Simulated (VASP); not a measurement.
# GaP in VASP: a series of runs

Runs on GaP. Level: PBE. Tasks: single point.

Everything below comes from runs of VASP 6.6.1. Logs are shortened: lines on timing, memory, paths and dates and some standing lists are left out, and cuts for length are marked.

## Step 1: The cell of the first run

The cell holds a slab with vacuum, 4 atoms: a = 3.893 Å, b = 5.506 Å, c = 17.947 Å, α = 90.00°, β = 90.00°, γ = 90.00°.

## Step 2: Single point, PBE

The input, INCAR:

```
PREC = Accurate
ENCUT = 520
EDIFF = 1E-6
ISMEAR = -1
SIGMA = 0.02
LREAL = F
LASPH = T
NELM = 60
ALGO = Normal
ISIF = 2
LWAVE = F
LCHARG = F
LDIPOL = T
IDIPOL = 3
DIPOL = 0.5 0.5 0.500
GGA = PE
NBANDS = 26
```

The input, KPOINTS:

```
Automatic mesh
0
Gamma
  8 6 1
```

The input, POSCAR:

```
GaP
1.0
    3.8933171705      0.0000000000      0.0000000000
    0.0000000000      5.5059819451      0.0000000000
    0.0000000000      0.0000000000     17.9467000000
Ga P
2 2
Direct
    0.0000000000      0.8750000000      0.4457655562
    0.5000000000      0.3750000000      0.5542344438
    0.5000000000      0.6250000000      0.4457655562
    0.0000000000      0.1250000000      0.5542344438
```

Potentials or basis: VASP PAW PBE potentials, release 64 (Ga_d, P).

Run with:

```bash
$ cat potpaw_PBE.64/Ga_d/POTCAR potpaw_PBE.64/P/POTCAR > POTCAR
$ mpirun -np 1 vasp_std > vasp.out
```

OUTCAR:

```text
PREC = Accurate
   ENCUT = 520
   EDIFF = 1E-6
   ISMEAR = -1
   LREAL = F
   LASPH = T
   NELM = 60
   ISIF = 2
   GGA = PE

 ion  position               nearest neighbor table
   1  0.000  0.875  0.446-   4 2.38   3 2.38   3 2.38
   2  0.500  0.375  0.554-   3 2.38   4 2.38   4 2.38
   3  0.500  0.625  0.446-   2 2.38   1 2.38   1 2.38
   4  0.000  0.125  0.554-   1 2.38   2 2.38   2 2.38

  LATTYP: Found a simple orthorhombic cell.
 ALAT       =     3.8933171705
 B/A-ratio  =     1.4142135624
 C/A-ratio  =     4.6096167392

  Lattice vectors:

 A1 = (   3.8933171705,   0.0000000000,   0.0000000000)
 A2 = (   0.0000000000,   5.5059819451,   0.0000000000)
 A3 = (   0.0000000000,   0.0000000000,  17.9467000000)

Analysis of symmetry for initial positions (statically):
=====================================================================
 Subroutine PRICEL returns:
 Original cell was already a primitive cell.

 Routine SETGRP: Setting up the symmetry group for a
 simple orthorhombic supercell.

 Subroutine GETGRP returns: Found  4 space group operations
 (whereof  2 operations were pure point group operations)
 out of a pool of  8 trial point group operations.

The static configuration has the point symmetry C_1h.
 The point group associated with its full space group is C_2v.

Analysis of symmetry for dynamics (positions and initial velocities):
=====================================================================
 Subroutine PRICEL returns:
 Original cell was already a primitive cell.

 Routine SETGRP: Setting up the symmetry group for a
 simple orthorhombic supercell.

 Subroutine GETGRP returns: Found  4 space group operations
 (whereof  2 operations were pure point group operations)
 out of a pool of  8 trial point group operations.

The dynamic configuration has the point symmetry C_1h.
 The point group associated with its full space group is C_2v.

 Subroutine INISYM returns: Found  4 space group operations
 (whereof  2 operations are pure point group operations),
 and found     1 'primitive' translations

----------------------------------------------------------------------------------------

                                     Primitive cell

  volume of cell :     384.7150

  direct lattice vectors                    reciprocal lattice vectors
     3.893317171  0.000000000  0.000000000     0.256850381  0.000000000  0.000000000
     0.000000000  5.505981945  0.000000000     0.000000000  0.181620646  0.000000000
     0.000000000  0.000000000 17.946700000     0.000000000  0.000000000  0.055720550

  length of vectors
     3.893317171  5.505981945 17.946700000     0.256850381  0.181620646  0.055720550

  position of ions in fractional coordinates (direct lattice)
     0.000000000  0.875000000  0.445765556
     0.500000000  0.375000000  0.554234444
     0.500000000  0.625000000  0.445765556
     0.000000000  0.125000000  0.554234444

  ion indices of the primitive-cell ions
   primitive index   ion index
                 1           1
                 2           2
                 3           3
                 4           4

----------------------------------------------------------------------------------------

 KPOINTS: Automatic mesh

Automatic generation of k-mesh.
 Grid dimensions read from file:
 generate k-points for:    8    6    1

 Generating k-lattice:

  Cartesian coordinates                     Fractional coordinates (reciprocal lattice)
     0.032106298  0.000000000  0.000000000     0.125000000  0.000000000  0.000000000
     0.000000000  0.030270108  0.000000000     0.000000000  0.166666667  0.000000000
     0.000000000  0.000000000  0.055720550     0.000000000  0.000000000  1.000000000

  Length of vectors
     0.032106298  0.030270108  0.055720550

  Shift w.r.t. Gamma in fractional coordinates (k-lattice)
     0.000000000  0.000000000  0.000000000

 Subroutine IBZKPT returns following result:
 ===========================================

 Found     20 irreducible k-points:

 Following reciprocal coordinates:
            Coordinates               Weight
  0.000000  0.000000  0.000000      1.000000
  0.125000  0.000000  0.000000      2.000000
  0.250000  0.000000  0.000000      2.000000
  0.375000  0.000000  0.000000      2.000000
  0.500000  0.000000  0.000000      1.000000
  0.000000  0.166667  0.000000      2.000000
[... 12 lines left out ...]
  0.375000  0.500000  0.000000      2.000000
  0.500000  0.500000  0.000000      1.000000
   k-points           NKPTS =     20   k-points in BZ     NKDIM =     20   number of bands    NBANDS=     26
   number of dos      NEDOS =    301   number of ions     NIONS =      4
   total plane-waves  NPLWV = 176400
   dimension x,y,z NGX =    30 NGY =   42 NGZ =  140
   dimension x,y,z NGXF=    60 NGYF=   84 NGZF=  280
   ions per type =               2   2
   NGX,Y,Z   is equivalent  to a cutoff of  12.81, 12.68, 12.97 a.u.
   NGXF,Y,Z  is equivalent  to a cutoff of  25.62, 25.36, 25.94 a.u.
 SYSTEM =  unknown system
   PREC   = accura    normal or accurate (medium, high low for compatibility)
   ISTART =      0    job   : 0-new  1-cont  2-samecut
   ICHARG =      2    charge: 1-file 2-atom 10-const
   ISPIN  =      1    spin polarized calculation?
   LNONCOLLINEAR =      F non collinear calculations
   LSORBIT =      F    spin-orbit coupling
   LASPH  =      T    aspherical Exc in radial PAW
   ENCUT  =  520.0 eV  38.22 Ry    6.18 a.u.   7.24 10.24 33.37*2*pi/ulx,y,z
   NELM   =     60;   NELMIN=  2; NELMDL= -5     # of ELM steps
   EDIFF  = 0.1E-05   stopping-criterion for ELM
   LREAL  =      F    real-space projection
[... 7 lines left out ...]
   TEBEG  =    0.0;   TEEND  =   0.0 temperature during run
   PSTRESS=    0.0 pullay stress
   NELECT =      36.0000    total number of electrons
   NUPDOWN=      -1.0000    fix difference up-down
   EMIN   =  10.00;   EMAX   =-10.00  energy-range for DOS
   EFERMI =   0.00;   METHOD = LEGACY
   ISMEAR =    -1;   SIGMA  =   0.02  broadening in eV -4-tet -1-fermi 0-gaus
   EFERMI_NEDOS =   21; number of points for ismear=-14 and -15
   IALGO  =     38    algorithm
   IMIX   =      4    mixing-type and parameters
     AMIX     =   0.40;   BMIX     =  1.00
     AMIX_MAG =   1.60;   BMIX_MAG =  1.00
  volume/ion in A,a.u.               =      96.18       649.05
  Fermi-wavevector in a.u.,A,eV,Ry     =   0.743240  1.404521  7.515943  0.552406
  Thomas-Fermi vector in A             =   1.838309
   LORBIT       =      0    0 simple, 1 ext, 2 COOP (PROOUT), +10 PAW based schemes
   GGA     = PE    functional components
   LHFCALC =     F    Hartree Fock is set to
   AEXX    =    0.0000 exact exchange contribution
   IVDW    =     0    specifies the selected vdW correction
   LEPSILON=     F    determine dielectric tensor
   LRPA    =     F    only Hartree local field effects (RPA)
 non-spin polarized calculation
  energy-cutoff  :      520.00
  volume of cell :      384.72
 maximum number of plane-waves:     10404
 NGX is ok and might be reduce to    30
   NGX = 15   NGY = 21   NGZ = 67

 number of electron      36.0000005 magnetization

 dipolmoment           0.000000      0.000000     -0.000000 electrons x Angstroem

 Free energy of the ion-electron system (eV)
  ---------------------------------------------------
  ext. energy  EPLUGINS =         0.00000000
  ---------------------------------------------------
  free energy    TOTEN  =       -15.61740651 eV

  energy without entropy =      -15.61740651  energy(sigma->0) =      -15.61740651

 E-fermi :  -2.5292     XC(G=0):  -2.9634

 val. band max:       -2.9916875229   @ k =   0.0000   0.0000   0.0000
 cond. band min:      -1.9292748685   @ k =   0.3750   0.0000   0.0000
 fundamental gap:      1.0624126544
 Fermi energy:        -2.5292111817

 k-point     1 :       0.0000    0.0000    0.0000
  band No.  band energies     occupation
      1     -17.4304      2.00000
      2     -17.4022      2.00000
      3     -17.3926      2.00000
      4     -17.3599      2.00000
      5     -17.3368      2.00000
      6     -17.3327      2.00000
[... 18 lines left out ...]
     25       2.2971      0.00000
     26       2.4087      0.00000

 k-point     2 :       0.1250    0.0000    0.0000
  band No.  band energies     occupation
      1     -17.4279      2.00000
      2     -17.4012      2.00000
      3     -17.3906      2.00000
      4     -17.3626      2.00000
      5     -17.3380      2.00000
      6     -17.3365      2.00000
[... 18 lines left out ...]
     25       2.0663      0.00000
     26       2.4212      0.00000

 k-point     3 :       0.2500    0.0000    0.0000
  band No.  band energies     occupation
      1     -17.4229      2.00000
      2     -17.4018      2.00000
      3     -17.3851      2.00000
      4     -17.3677      2.00000
      5     -17.3437      2.00000
      6     -17.3407      2.00000
[... 18 lines left out ...]
     25       2.5691      0.00000
     26       2.9120      0.00000

 k-point     4 :       0.3750    0.0000    0.0000
  band No.  band energies     occupation
      1     -17.4187      2.00000
      2     -17.4075      2.00000
      3     -17.3782      2.00000
      4     -17.3707      2.00000
      5     -17.3481      2.00000
      6     -17.3443      2.00000
[... 18 lines left out ...]
     25       3.2028      0.00000
     26       3.4783      0.00000
[... 380 lines left out ...]
      1     -17.4123      2.00000
      2     -17.4123      2.00000
      3     -17.3737      2.00000
      4     -17.3737      2.00000
      5     -17.3441      2.00000
      6     -17.3441      2.00000
[... 18 lines left out ...]
     25       3.3707      0.00000
     26       3.3713      0.00000

 k-point    19 :       0.3750    0.5000    0.0000
  band No.  band energies     occupation
      1     -17.4103      2.00000
      2     -17.4103      2.00000
      3     -17.3731      2.00000
      4     -17.3731      2.00000
      5     -17.3487      2.00000
      6     -17.3487      2.00000
[... 18 lines left out ...]
     25       3.8006      0.00000
     26       3.8006      0.00000

 k-point    20 :       0.5000    0.5000    0.0000
  band No.  band energies     occupation
      1     -17.4102      2.00000
      2     -17.4102      2.00000
      3     -17.3727      2.00000
      4     -17.3727      2.00000
      5     -17.3501      2.00000
      6     -17.3501      2.00000
[... 18 lines left out ...]
     25       3.5697      0.00000
     26       3.5697      0.00000

------------------------ aborting loop because EDIFF is reached ----------------------------------------

 vacuum level on the upper side and lower side of the slab       (xc-potential included)        -0.102        -0.102

  FORCE on cell =-STRESS in cart. coord.  units (eV):
  Direction    XX          YY          ZZ          XY          YZ          ZX
  --------------------------------------------------------------------------------------
  -------------------------------------------------------------------------------------
  Total       -1.3530599     -2.1082518     -1.4148477      0.0000000      0.0000000      0.0000000
  in kB       -5.6349287     -8.7799872     -5.8922493      0.0000000      0.0000000      0.0000000
  external PRESSURE =      -6.7690551 kB  Pullay stress =       0.0000000 kB

 VOLUME and BASIS-vectors are now :
 -----------------------------------------------------------------------------
  energy-cutoff  :      520.00
  volume of cell :      384.72
      direct lattice vectors                 reciprocal lattice vectors
     3.893317171  0.000000000  0.000000000     0.256850381  0.000000000  0.000000000
     0.000000000  5.505981945  0.000000000     0.000000000  0.181620646  0.000000000
     0.000000000  0.000000000 17.946700000     0.000000000  0.000000000  0.055720550

 POSITION                                       TOTAL-FORCE (eV/Angst)
 -----------------------------------------------------------------------------------
      0.00000      4.81773      8.00002         0.000000     -0.513957      1.165605
      1.94666      2.06474      9.94668         0.000000     -0.513957     -1.165605
      1.94666      3.44124      8.00002         0.000000      0.513957     -0.444056
      0.00000      0.68825      9.94668         0.000000      0.513957      0.444056
 -----------------------------------------------------------------------------------
    total drift:                                0.000000      0.000164     -0.000000

  FREE ENERGIE OF THE ION-ELECTRON SYSTEM (eV)
  ---------------------------------------------------
  free  energy   TOTEN  =       -15.6174065117 eV

  energy  without entropy=      -15.6174065117  energy(sigma->0) =      -15.61740651

 vacuum level on the upper side and lower side of the slab         1.879         1.879
```

Run time: 6.7 min. Hardware: 1 thread of Intel Xeon Platinum 8259CL at 2.50GHz (Skylake/Cascade Lake), shared host; peak memory 0.5 GiB.

What came out:

- Free energy: -15.6174 eV
- Largest force: 1.274 eV/Å
- Band gap on the k mesh: 1.06 eV (least direct gap 1.31 eV)

Forces on the atoms (eV/Å):
```
Ga   0.000 -0.514  1.166
Ga   0.000 -0.514 -1.166
P    0.000  0.514 -0.444
P    0.000  0.514  0.444
```

## Step 3: Single point, PBE

The input, INCAR:

```
PREC = Accurate
ENCUT = 520
EDIFF = 1E-7
ISMEAR = -1
SIGMA = 0.02
LREAL = False
LASPH = True
NELM = 60
ALGO = Normal
ISIF = 2
LWAVE = False
LCHARG = False
LDIPOL = True
IDIPOL = 3
DIPOL = 0.5 0.5 0.500
GGA = PE
NBANDS = 26
```

The input, KPOINTS:

```
regular mesh
0
Gamma
  8 6 1
```

The input, POSCAR:

```
GaP
1.0
    3.8933171705      0.0000000000      0.0000000000
    0.0000000000      5.5059819451      0.0000000000
    0.0000000000      0.0000000000     17.9467000000
Ga P
2 2
Direct
    0.0000000000      0.8376541753      0.4842148546
    0.5000000000      0.3376523606      0.5157851624
    0.5000000000      0.6623484018      0.4346903430
    0.0000000000      0.1623450623      0.5653096401
```

Potentials or basis: VASP PAW PBE potentials, release 64 (Ga_d, P).

Run with:

```bash
$ cat potpaw_PBE.64/Ga_d/POTCAR potpaw_PBE.64/P/POTCAR > POTCAR
$ mpirun -np 1 vasp_std > vasp.out
```

OUTCAR:

```text
PREC = Accurate
   ENCUT = 520
   EDIFF = 1E-7
   ISMEAR = -1
   LREAL = False
   LASPH = True
   NELM = 60
   ISIF = 2
   GGA = PE

 ion  position               nearest neighbor table
   1  0.000  0.838  0.484-   4 2.31   3 2.35   3 2.35
   2  0.500  0.338  0.516-   3 2.31   4 2.35   4 2.35
   3  0.500  0.662  0.435-   2 2.31   1 2.35   1 2.35
   4  0.000  0.162  0.565-   1 2.31   2 2.35   2 2.35

  LATTYP: Found a simple orthorhombic cell.
 ALAT       =     3.8933171705
 B/A-ratio  =     1.4142135624
 C/A-ratio  =     4.6096167392

[... 779 lines left out ...]
  -------------------------------------------------------------------------------------
  Total       -1.8682917      0.5971282     -0.0079191      0.0000000      0.0000000      0.0000000
  in kB       -7.7806540      2.4867895     -0.0329798      0.0000000      0.0000000      0.0000000
  external PRESSURE =      -1.7756148 kB  Pullay stress =       0.0000000 kB

 VOLUME and BASIS-vectors are now :
 -----------------------------------------------------------------------------
  energy-cutoff  :      520.00
  volume of cell :      384.72
      direct lattice vectors                 reciprocal lattice vectors
     3.893317171  0.000000000  0.000000000     0.256850381  0.000000000  0.000000000
     0.000000000  5.505981945  0.000000000     0.000000000  0.181620646  0.000000000
     0.000000000  0.000000000 17.946700000     0.000000000  0.000000000  0.055720550

 POSITION                                       TOTAL-FORCE (eV/Angst)
 -----------------------------------------------------------------------------------
      0.00000      4.61211      8.69006         0.000000      0.000486      0.000795
      1.94666      1.85911      9.25664         0.000000      0.000486     -0.000795
      1.94666      3.64688      7.80126         0.000000     -0.000486      0.000018
      0.00000      0.89387     10.14544         0.000000     -0.000486     -0.000018
 -----------------------------------------------------------------------------------
    total drift:                                0.000000     -0.001547      0.000488

  FREE ENERGIE OF THE ION-ELECTRON SYSTEM (eV)
  ---------------------------------------------------
  free  energy   TOTEN  =       -16.7384340252 eV

  energy  without entropy=      -16.7384340252  energy(sigma->0) =      -16.73843403

 vacuum level on the upper side and lower side of the slab         2.054         2.054
```

OSZICAR:

```text
N       E                     dE             d eps       ncg     rms          rms(c)
DAV:   1     0.209877612799E+03    0.20988E+03   -0.15168E+04  1136   0.117E+03
DAV:   2     0.667769354066E+01   -0.20320E+03   -0.19586E+03  1252   0.257E+02
DAV:   3    -0.166004244524E+02   -0.23278E+02   -0.23137E+02  1312   0.925E+01
[... 16 lines left out ...]
DAV:  20    -0.167384294862E+02   -0.12057E-04   -0.52384E-07  1078   0.212E-03    0.810E-04
DAV:  21    -0.167384329411E+02   -0.34550E-05   -0.12722E-07   994   0.102E-03    0.327E-04
DAV:  22    -0.167384338794E+02   -0.93824E-06   -0.39972E-08   926   0.762E-04    0.933E-05
DAV:  23    -0.167384339904E+02   -0.11099E-06   -0.56576E-09   998   0.411E-04    0.101E-04
DAV:  24    -0.167384340252E+02   -0.34847E-07   -0.12634E-09   916   0.222E-04
   1 F= -.16738434E+02 E0= -.16738434E+02  d E =-.236127E-11
```

Wall time 7.1 min (1 thread of Intel Xeon Platinum 8259CL at 2.50GHz (Skylake/Cascade Lake), shared host); peak memory 0.51 GiB.

What came out:

* Free energy: -16.7384 eV
* Band gap on the k mesh: 1.97 eV (least direct gap 2.05 eV)

Levels at points of the mesh, in eV from the valence-band top:
| k point | band 15 | band 16 | band 17 | band 18 | band 19 | band 20 | band 21 | band 22 |
| --- | --- | --- | --- | --- | --- | --- | --- | --- |
| (0.00, 0.00, 0.00) | -1.75 | -1.64 | -0.96 | 0.00 | 2.05 | 2.55 | 2.90 | 4.57 |
| (0.50, 0.00, 0.00) | -2.22 | -2.22 | -0.71 | -0.71 | 1.97 | 1.97 | 3.49 | 3.49 |
| (0.00, 0.50, 0.00) | -0.91 | -0.91 | -0.39 | -0.39 | 2.17 | 2.17 | 3.89 | 3.89 |
| (0.50, 0.50, 0.00) | -1.69 | -1.69 | -1.33 | -1.33 | 3.16 | 3.16 | 3.83 | 3.83 |
